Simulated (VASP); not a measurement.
Input of a VASP 6.6.1 run:

File INCAR:

```
SYSTEM = Te2As
PREC = Accurate ; ENCUT = 500
EDIFF = 1E-6 ; ISMEAR = 0
SIGMA = 0.1 ; LREAL = .FALSE.
LASPH = .TRUE. ; NELM = 120
ALGO = Normal ; ISIF = 2
LWAVE = .FALSE. ; LCHARG = .FALSE.
GGA = PE ; NBANDS = 16
GGA_COMPAT = .FALSE.
```

KPOINTS

```
regular mesh
0
G
  6 6 6
  0 0 0
```

POSCAR

```
Te2As
1.0
    1.9908861896      1.1494386775      6.2478268451
   -1.9908861896      1.1494386775      6.2478268451
    0.0000000000     -2.2988773549      6.2478268451
Te As
2 1
Direct
    0.2390840065      0.2390840065      0.2390840065
    0.7609159935      0.7609159935      0.7609159935
    0.0000000000      0.0000000000      0.0000000000
```

Potentials or basis: VASP PAW PBE potentials, release 64 (Te, As).

Run with:

```sh
$ cat potpaw_PBE.64/Te/POTCAR potpaw_PBE.64/As/POTCAR > POTCAR
$ mpirun -np 1 vasp_std > vasp.out
```

Question: What does it give for the band gap on the k mesh?

Answer: Zero (an odd number of electrons rules out a gap without spin polarisation).

Question: Estimate the pressure.

Answer: -0.2 GPa.

Question: Predict the largest force.

Answer: 0.050 eV/Å.

Stress tensor (GPa, compression positive):
```
-0.18  0.00  0.00
 0.00 -0.18  0.00
 0.00  0.00 -0.26
```

Caveat: spin-orbit coupling is left out, which moves the levels of the heavy elements; an odd number of electrons without spin polarisation forces a metal; a magnetic or distorted state may lie lower.

The PBE single point behind this (3 atoms in its input) needed 1.9 min (wall time) on one MPI rank of Intel Xeon 8481C. The host was shared with other jobs.
